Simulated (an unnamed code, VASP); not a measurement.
# TePb in VASP and in the unnamed code

INCAR

```
SYSTEM = TePb
  PREC = Accurate
  ENCUT = 520
  EDIFF = 1E-7
  ISMEAR = -1
  SIGMA = 0.02
  LREAL = .FALSE.
  LASPH = .TRUE.
  NELM = 80
  ALGO = Normal
  ISIF = 2
  LWAVE = .FALSE.
  LCHARG = .FALSE.
  GGA = PE
  NBANDS = 17
```

Contents of KPOINTS:

```
regular mesh
0
G
  8 8 8
  0 0 0
```

Contents of POSCAR:

```
TePb
1.0
    0.0000000000      3.0858183393      3.0858183393
    3.0858183393      0.0000000000      3.0858183393
    3.0858183393      3.0858183393      0.0000000000
Pb Te
1 1
Direct
    0.0000000000      0.0000000000      0.0000000000
    0.5000000000      0.5000000000      0.5000000000
```

Input for the unnamed code:

```yaml
crystal:
  lattice:
    - [0.0, 3.0858183393, 3.0858183393]
    - [3.0858183393, 0.0, 3.0858183393]
    - [3.0858183393, 3.0858183393, 0.0]
  atoms:
    - { symbol: Pb, position: [0.0, 0.0, 0.0] }
    - { symbol: Te, position: [0.5, 0.5, 0.5] }
kpoints:
  mp_grid: { grid: [8, 8, 8] }
  band_path:
    path:
      - [0.0, 0.0, 0.0]
      - [0.5, 0.0, 0.5]
      - [0.625, 0.25, 0.625]
      - [0.375, 0.375, 0.75]
      - [0.5, 0.5, 0.5]
      - [0.5, 0.25, 0.75]
      - [0.0, 0.0, 0.5]
    npoints: 1
hamiltonian:
  xc: pbe
scf:
  occupations: { method: fermi_dirac, width: 0.02 }
  n_extra_bands: 4
output:
  forces: true
  stress: true
  eigenvalues: true
```

Change from the starting cell: hydrostatic strain -5.6%.

Alike in both runs: task single point; functional PBE; k mesh 8 × 8 × 8; occupations fermi-dirac, width 0.02 eV; no spin polarisation.

|  | VASP | unnamed code |
| --- | --- | --- |
| version | VASP 6.6.1 | unnamed code |
| potentials or method | VASP PAW PBE potentials, release 64 (Pb_d, Te) | plane waves, PAW |
| plane-wave cutoff (eV) | 520 | 420 |
| valence electrons in the cell | 20 | 30 |

```tsv
	VASP	unnamed code	unnamed code less VASP
pressure (GPa)	11.0	11.0	+0.05
```

VASP's potentials hold 20 valence electrons a cell and the unnamed code's 30, so a difference there can come from the potentials and not from the codes.

Spin-orbit coupling is off throughout.

Time and hardware:

- unnamed code: 1.3 s of wall time on 4 threads of an Arm Neoverse N1, started by `dft run input.yaml --threads 4 --pin off --max-ram 3686MiB --backend cpu --events-out ev --progress --plain --runs-dir out`.

Each time is that of a single run on a shared host, so it is rough. A time includes anything else that the run computed. The unnamed code was a development build. These times show the scale of the cost.
